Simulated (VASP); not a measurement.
# BaP (Pm-3m) in VASP: further runs

BaP is run at these levels: PBE; tasks: single point.

Everything below comes from runs of VASP 6.6.1. Logs are shortened: lines on timing, memory, paths and dates and some standing lists are left out, and cuts for length are marked.

**1. The cell of the first run**

It takes space group Pm-3m (No. 221, cubic). The conventional cell has a = 3.938 Å, b = 3.938 Å, c = 3.938 Å, α = 90.00°, β = 90.00°, γ = 90.00°. Ba (site symmetry m-3m) has 8 P at 3.41 Å and 6 Ba at 3.94 Å within 4.5 Å. P (site symmetry m-3m) has 8 Ba at 3.41 Å and 6 P at 3.94 Å within 4.5 Å.

The cell was generated, and may not be a known phase.

**2. Single point, PBE**

Input file INCAR:

```
ALGO     = Normal         # electronic algorithm
EDIFF    = 1E-6           # SCF threshold, eV
ENCUT    = 520            # plane-wave cutoff, eV
GGA      = PE             # functional
ISIF     = 2              # what is computed and relaxed
ISMEAR   = 0              # smearing method
LASPH    = T              # aspherical terms in the spheres
LCHARG   = F              # write CHGCAR
LREAL    = F              # projectors in reciprocal space
LWAVE    = F              # write WAVECAR
NBANDS   = 14             # bands
NELM     = 100            # most SCF steps
PREC     = Accurate       # precision mode
SIGMA    = 0.1            # smearing width, eV
```

Input file KPOINTS:

```
k-points
0
Gamma
  4 4 4
```

Input file POSCAR:

```
BaP
1.0
    3.9375894215      0.0000000000      0.0000000000
    0.0000000000      3.9375894215      0.0000000000
    0.0000000000      0.0000000000      3.9375894215
Ba P
1 1
Direct
    0.5000000000      0.5000000000      0.5000000000
    0.0000000000      0.0000000000      0.0000000000
```

Potentials or basis: VASP PAW PBE potentials, release 64 (Ba_sv, P).

Started as:

```
> cat potpaw_PBE.64/Ba_sv/POTCAR potpaw_PBE.64/P/POTCAR > POTCAR
> mpirun -np 1 vasp_std > vasp.out
```

OUTCAR:

```text
EDIFF = 1E-6
   ENCUT = 520
   GGA = PE
   ISIF = 2
   ISMEAR = 0
   LASPH = T
   LREAL = F
   NELM = 100
   PREC = Accurate

 ion  position               nearest neighbor table
   1  0.500  0.500  0.500-   2 3.41   2 3.41   2 3.41   2 3.41   2 3.41   2 3.41   2 3.41   2 3.41

   2  0.000  0.000  0.000-   1 3.41   1 3.41   1 3.41   1 3.41   1 3.41   1 3.41   1 3.41   1 3.41

  LATTYP: Found a simple cubic cell.
 ALAT       =     3.9375894215

  Lattice vectors:

 A1 = (   3.9375894215,   0.0000000000,   0.0000000000)
 A2 = (   0.0000000000,   3.9375894215,   0.0000000000)
 A3 = (   0.0000000000,   0.0000000000,   3.9375894215)

Analysis of symmetry for initial positions (statically):
=====================================================================
 Subroutine PRICEL returns:
 Original cell was already a primitive cell.

 Routine SETGRP: Setting up the symmetry group for a
 simple cubic supercell.

 Subroutine GETGRP returns: Found 48 space group operations
 (whereof 48 operations were pure point group operations)
 out of a pool of 48 trial point group operations.

The static configuration has the point symmetry O_h .

Analysis of symmetry for dynamics (positions and initial velocities):
=====================================================================
 Subroutine PRICEL returns:
 Original cell was already a primitive cell.

 Routine SETGRP: Setting up the symmetry group for a
 simple cubic supercell.

 Subroutine GETGRP returns: Found 48 space group operations
 (whereof 48 operations were pure point group operations)
 out of a pool of 48 trial point group operations.

The dynamic configuration has the point symmetry O_h .

 Subroutine INISYM returns: Found 48 space group operations
 (whereof 48 operations are pure point group operations),
 and found     1 'primitive' translations

----------------------------------------------------------------------------------------

                                     Primitive cell

  volume of cell :      61.0508

  direct lattice vectors                    reciprocal lattice vectors
     3.937589421  0.000000000  0.000000000     0.253962486  0.000000000  0.000000000
     0.000000000  3.937589421  0.000000000     0.000000000  0.253962486  0.000000000
     0.000000000  0.000000000  3.937589421     0.000000000  0.000000000  0.253962486

  length of vectors
     3.937589421  3.937589421  3.937589421     0.253962486  0.253962486  0.253962486

  position of ions in fractional coordinates (direct lattice)
     0.500000000  0.500000000  0.500000000
     0.000000000  0.000000000  0.000000000

  ion indices of the primitive-cell ions
   primitive index   ion index
                 1           1
                 2           2

----------------------------------------------------------------------------------------

 KPOINTS: k-points

Automatic generation of k-mesh.
 Grid dimensions read from file:
 generate k-points for:    4    4    4

 Generating k-lattice:

  Cartesian coordinates                     Fractional coordinates (reciprocal lattice)
     0.063490622  0.000000000  0.000000000     0.250000000  0.000000000  0.000000000
     0.000000000  0.063490622  0.000000000     0.000000000  0.250000000  0.000000000
     0.000000000  0.000000000  0.063490622     0.000000000  0.000000000  0.250000000

  Length of vectors
     0.063490622  0.063490622  0.063490622

  Shift w.r.t. Gamma in fractional coordinates (k-lattice)
     0.000000000  0.000000000  0.000000000

 Subroutine IBZKPT returns following result:
 ===========================================

 Found     10 irreducible k-points:

 Following reciprocal coordinates:
            Coordinates               Weight
  0.000000  0.000000  0.000000      1.000000
  0.250000  0.000000  0.000000      6.000000
  0.500000  0.000000  0.000000      3.000000
  0.250000  0.250000  0.000000     12.000000
  0.500000  0.250000  0.000000     12.000000
  0.500000  0.500000  0.000000      3.000000
  0.250000  0.250000  0.250000      8.000000
  0.500000  0.250000  0.250000     12.000000
  0.500000  0.500000  0.250000      6.000000
  0.500000  0.500000  0.500000      1.000000
   k-points           NKPTS =     10   k-points in BZ     NKDIM =     10   number of bands    NBANDS=     14
   number of dos      NEDOS =    301   number of ions     NIONS =      2
   total plane-waves  NPLWV =  27000
   dimension x,y,z NGX =    30 NGY =   30 NGZ =   30
   dimension x,y,z NGXF=    60 NGYF=   60 NGZF=   60
   ions per type =               1   1
   NGX,Y,Z   is equivalent  to a cutoff of  12.67, 12.67, 12.67 a.u.
   NGXF,Y,Z  is equivalent  to a cutoff of  25.33, 25.33, 25.33 a.u.
 SYSTEM =  unknown system
   PREC   = accura    normal or accurate (medium, high low for compatibility)
   ISTART =      0    job   : 0-new  1-cont  2-samecut
   ICHARG =      2    charge: 1-file 2-atom 10-const
   ISPIN  =      1    spin polarized calculation?
   LNONCOLLINEAR =      F non collinear calculations
   LSORBIT =      F    spin-orbit coupling
   LASPH  =      T    aspherical Exc in radial PAW
   ENCUT  =  520.0 eV  38.22 Ry    6.18 a.u.   7.32  7.32  7.32*2*pi/ulx,y,z
   NELM   =    100;   NELMIN=  2; NELMDL= -5     # of ELM steps
   EDIFF  = 0.1E-05   stopping-criterion for ELM
   LREAL  =      F    real-space projection
   EDIFFG = 0.1E-04   stopping-criterion for IOM
   NSW    =      0    number of steps for IOM
   IBRION =     -1    ionic relax: 0-MD 1-quasi-New 2-CG
   NFREE  =      0    steps in history (QN), initial steepest desc. (CG)
   ISIF   =      2    stress and relaxation
   ISYM   =      2    0-nonsym 1-usesym 2-fastsym
   POTIM  = 0.5000    time-step for ionic-motion
   TEBEG  =    0.0;   TEEND  =   0.0 temperature during run
   PSTRESS=    0.0 pullay stress
   NELECT =      15.0000    total number of electrons
   NUPDOWN=      -1.0000    fix difference up-down
   EMIN   =  10.00;   EMAX   =-10.00  energy-range for DOS
   EFERMI =   0.00;   METHOD = LEGACY
   ISMEAR =     0;   SIGMA  =   0.10  broadening in eV -4-tet -1-fermi 0-gaus
   EFERMI_NEDOS =   21; number of points for ismear=-14 and -15
   IALGO  =     38    algorithm
   IMIX   =      4    mixing-type and parameters
     AMIX     =   0.40;   BMIX     =  1.00
     AMIX_MAG =   1.60;   BMIX_MAG =  1.00
  volume/ion in A,a.u.               =      30.53       206.00
  Fermi-wavevector in a.u.,A,eV,Ry     =   1.025356  1.937643 14.304562  1.051356
  Thomas-Fermi vector in A             =   2.159192
   LORBIT       =      0    0 simple, 1 ext, 2 COOP (PROOUT), +10 PAW based schemes
   GGA     = PE    functional components
   LHFCALC =     F    Hartree Fock is set to
   AEXX    =    0.0000 exact exchange contribution
   IVDW    =     0    specifies the selected vdW correction
   LEPSILON=     F    determine dielectric tensor
   LRPA    =     F    only Hartree local field effects (RPA)
 non-spin polarized calculation
 Gauss-broadening in eV      SIGMA  =   0.10
  energy-cutoff  :      520.00
  volume of cell :       61.05
 maximum number of plane-waves:      1671
 NGX is ok and might be reduce to    30

 number of electron      15.0000002 magnetization

 Free energy of the ion-electron system (eV)
  ---------------------------------------------------
  ext. energy  EPLUGINS =         0.00000000
  ---------------------------------------------------
  free energy    TOTEN  =        -8.59140191 eV

  energy without entropy =       -8.56567575  energy(sigma->0) =       -8.57853883

 E-fermi :   3.2591     XC(G=0):  -9.1802

 val. band max:        2.9129282139   @ k =   0.5000   0.0000   0.0000
 cond. band min:       3.2767846683   @ k =   0.2500   0.0000   0.0000
 fundamental gap:      0.3638564544
 Fermi energy:         3.2591294859

 k-point     1 :       0.0000    0.0000    0.0000
  band No.  band energies     occupation
      1     -24.3119      2.00000
      2      -9.2101      2.00000
      3      -9.2101      2.00000
      4      -9.2101      2.00000
      5      -6.0981      2.00000
      6       3.6605      0.00000
      7       3.6605      0.00000
      8       3.6605      0.00000
      9       4.1302      0.00000
     10       4.1302      0.00000
     11       7.0726      0.00000
     12       8.9170      0.00000
     13       8.9170      0.00000
     14       8.9170      0.00000

 k-point     2 :       0.2500    0.0000    0.0000
  band No.  band energies     occupation
      1     -24.2782      2.00000
      2      -9.7679      2.00000
      3      -9.1620      2.00000
      4      -9.1620      2.00000
      5      -5.5188      2.00000
      6       1.5741      2.00000
      7       3.2768      0.80283
      8       3.2768      0.80283
      9       4.5513      0.00000
     10       6.2225      0.00000
     11       8.8067      0.00000
     12       9.1921      0.00000
     13       9.1921      0.00000
     14       9.2366      0.00000

 k-point     3 :       0.5000    0.0000    0.0000
  band No.  band energies     occupation
      1     -24.2440      2.00000
      2     -10.2172      2.00000
      3      -9.1128      2.00000
      4      -9.1128      2.00000
      5      -4.9512      2.00000
      6       0.3166      2.00000
      7       2.9129      2.00000
      8       2.9129      2.00000
      9       5.1755      0.00000
     10       8.6737      0.00000
     11       9.1585      0.00000
     12       9.6502      0.00000
     13       9.8096      0.00000
     14       9.9235      0.00000

 k-point     4 :       0.2500    0.2500    0.0000
  band No.  band energies     occupation
      1     -24.2456      2.00000
      2      -9.7277      2.00000
      3      -9.5677      2.00000
      4      -9.1182      2.00000
      5      -5.3180      2.00000
      6       1.5168      2.00000
      7       2.4435      2.00000
      8       3.3213      0.37897
      9       5.4758      0.00000
     10       7.2164      0.00000
     11       7.2853      0.00000
     12       7.6629      0.00000
     13       9.6681      0.00000
     14      10.7596      0.00000

 k-point     5 :       0.5000    0.2500    0.0000
  band No.  band energies     occupation
      1     -24.2124      2.00000
      2     -10.0637      2.00000
      3      -9.5239      2.00000
      4      -9.0735      2.00000
      5      -5.1784      2.00000
      6       1.0795      2.00000
      7       2.3454      2.00000
      8       3.3085      0.48486
      9       5.5069      0.00000
     10       7.4503      0.00000
     11       7.7587      0.00000
     12       8.2215      0.00000
     13       8.8154      0.00000
     14      11.0031      0.00000

 k-point     6 :       0.5000    0.5000    0.0000
  band No.  band energies     occupation
      1     -24.1805      2.00000
      2      -9.8925      2.00000
      3      -9.8925      2.00000
      4      -9.0335      2.00000
      5      -5.4378      2.00000
      6       2.0391      2.00000
      7       2.0391      2.00000
      8       3.9060      0.00000
      9       4.7367      0.00000
     10       6.4077      0.00000
     11       6.8104      0.00000
     12       6.8104      0.00000
     13      11.1232      0.00000
     14      12.0391      0.00000

 k-point     7 :       0.2500    0.2500    0.2500
  band No.  band energies     occupation
      1     -24.2138      2.00000
      2      -9.6628      2.00000
      3      -9.5041      2.00000
      4      -9.5041      2.00000
      5      -5.2270      2.00000
      6       1.9512      2.00000
      7       1.9512      2.00000
      8       2.2446      2.00000
      9       6.6905      0.00000
     10       6.6905      0.00000
     11       7.5809      0.00000
     12       8.9726      0.00000
     13       8.9726      0.00000
     14       9.6083      0.00000

 k-point     8 :       0.5000    0.2500    0.2500
  band No.  band energies     occupation
      1     -24.1816      2.00000
      2      -9.9443      2.00000
      3      -9.4876      2.00000
      4      -9.4384      2.00000
      5      -5.1665      2.00000
      6       1.2475      2.00000
      7       1.4939      2.00000
      8       2.8038      2.00000
      9       6.5943      0.00000
     10       6.7187      0.00000
     11       7.0796      0.00000
     12      10.0186      0.00000
     13      10.0313      0.00000
     14      11.3942      0.00000

 k-point     9 :       0.5000    0.5000    0.2500
  band No.  band energies     occupation
      1     -24.1504      2.00000
      2      -9.8158      2.00000
      3      -9.8158      2.00000
      4      -9.4006      2.00000
      5      -5.1773      2.00000
      6       1.2274      2.00000
      7       1.2274      2.00000
      8       1.8373      2.00000
      9       6.4884      0.00000
     10       7.9599      0.00000
     11       7.9599      0.00000
     12       8.9558      0.00000
     13      11.2280      0.00000
     14      12.1797      0.00000

 k-point    10 :       0.5000    0.5000    0.5000
  band No.  band energies     occupation
      1     -24.1199      2.00000
      2      -9.7359      2.00000
      3      -9.7359      2.00000
      4      -9.7359      2.00000
      5      -4.8601      2.00000
      6       0.5938      2.00000
      7       0.5938      2.00000
      8       0.5938      2.00000
      9       9.6698      0.00000
     10       9.6698      0.00000
     11       9.6698      0.00000
     12      10.6238      0.00000
     13      10.6238      0.00000
     14      10.6238      0.00000

------------------------ aborting loop because EDIFF is reached ----------------------------------------

  FORCE on cell =-STRESS in cart. coord.  units (eV):
  Direction    XX          YY          ZZ          XY          YZ          ZX
  --------------------------------------------------------------------------------------
  -------------------------------------------------------------------------------------
  Total        0.1229609      0.1229609      0.1229609     -0.0000000     -0.0000000      0.0000000
  in kB        3.2269056      3.2269056      3.2269056     -0.0000000     -0.0000000      0.0000000
  external PRESSURE =       3.2269056 kB  Pullay stress =       0.0000000 kB

 VOLUME and BASIS-vectors are now :
 -----------------------------------------------------------------------------
  energy-cutoff  :      520.00
  volume of cell :       61.05
      direct lattice vectors                 reciprocal lattice vectors
     3.937589421  0.000000000  0.000000000     0.253962486  0.000000000  0.000000000
     0.000000000  3.937589421  0.000000000     0.000000000  0.253962486  0.000000000
     0.000000000  0.000000000  3.937589421     0.000000000  0.000000000  0.253962486

 POSITION                                       TOTAL-FORCE (eV/Angst)
 -----------------------------------------------------------------------------------
      1.96879      1.96879      1.96879         0.000000      0.000000      0.000000
      0.00000      0.00000      0.00000         0.000000      0.000000      0.000000
 -----------------------------------------------------------------------------------
    total drift:                                0.000000      0.000000      0.000000

  FREE ENERGIE OF THE ION-ELECTRON SYSTEM (eV)
  ---------------------------------------------------
  free  energy   TOTEN  =        -8.5914019119 eV

  energy  without entropy=       -8.5656757484  energy(sigma->0) =       -8.57853883
```

Run time: 5.9 s. Hardware: 1 thread of Intel Xeon 8481C, shared host; peak memory 0.17 GiB.

What came out:

```yaml
Free_energy: -8.5914 eV
Pressure: 0.3 GPa
Band_gap_on_the_k_mesh: zero (an odd number of electrons rules out a gap without spin polarisation)
```

Caveat: the k points lie up to 0.40 Å⁻¹ apart, too coarse for converged energies and pressures of a metal; spin-orbit coupling is left out, which moves the levels of the heavy elements; an odd number of electrons without spin polarisation forces a metal; a magnetic or distorted state may lie lower.

**3. Single point, PBE**

This run uses another cell than the first one, of 32.42 Å³/atom.

Input file INCAR:

```
SYSTEM = BaP
  ALGO = Normal
  EDIFF = 1E-6
  ENCUT = 520
  GGA = PE
  ISIF = 2
  ISMEAR = 0
  LASPH = .True.
  LCHARG = .False.
  LREAL = .False.
  LWAVE = .False.
  NBANDS = 14
  NELM = 80
  PREC = Accurate
  SIGMA = 0.1
```

Input file KPOINTS:

```
k-points
0
Gamma
  4 4 4
  0 0 0
```

Input file POSCAR:

```
BaP
1.0
    4.0173797700      0.0000000000      0.0000000000
    0.0000000000      4.0173797700      0.0000000000
    0.0000000000      0.0000000000      4.0173797700
Ba P
1 1
Direct
    0.5000000000      0.5000000000      0.5000000000
    0.0000000000      0.0000000000      0.0000000000
```

Potentials or basis: VASP PAW PBE potentials, release 64 (Ba_sv, P).

Started as:

```
> cat potpaw_PBE.64/Ba_sv/POTCAR potpaw_PBE.64/P/POTCAR > POTCAR
> mpirun -np 1 vasp_std > vasp.out
```

It took 6 s on 1 thread of Intel Xeon 8481C, shared host; peak memory 0.17 GiB.

The run converged. Its results:

| Quantity | Value |
| --- | --- |
| Free energy | -8.5722 eV |
| Pressure | -1.9 GPa |
| Band gap on the k mesh | zero (an odd number of electrons rules out a gap without spin polarisation) |

Levels at points of the mesh, in eV from the Fermi level:
| k point | band 3 | band 4 | band 5 | band 6 | band 7 | band 8 | band 9 | band 10 | band 11 | band 12 |
| --- | --- | --- | --- | --- | --- | --- | --- | --- | --- | --- |
| (0.00, 0.00, 0.00) | -12.62 | -12.62 | -9.22 | 0.34 | 0.34 | 0.34 | 0.97 | 0.97 | 3.34 | 5.45 |
| (0.50, 0.00, 0.00) | -12.54 | -12.54 | -8.26 | -2.80 | -0.30 | -0.30 | 1.93 | 5.45 | 5.58 | 6.10 |
| (0.50, 0.50, 0.00) | -13.19 | -12.48 | -8.60 | -1.22 | -1.22 | 0.60 | 1.46 | 3.01 | 3.50 | 3.50 |
| (0.50, 0.50, 0.50) | -13.06 | -13.06 | -8.11 | -2.46 | -2.46 | -2.46 | 6.08 | 6.08 | 6.08 | 6.92 |

Caveat: the k points lie up to 0.39 Å⁻¹ apart, too coarse for converged energies and pressures of a metal; spin-orbit coupling is left out, which moves the levels of the heavy elements; an odd number of electrons without spin polarisation forces a metal; a magnetic or distorted state may lie lower.

The gap in the log of VASP goes by the Fermi energy; the results here count the filled bands.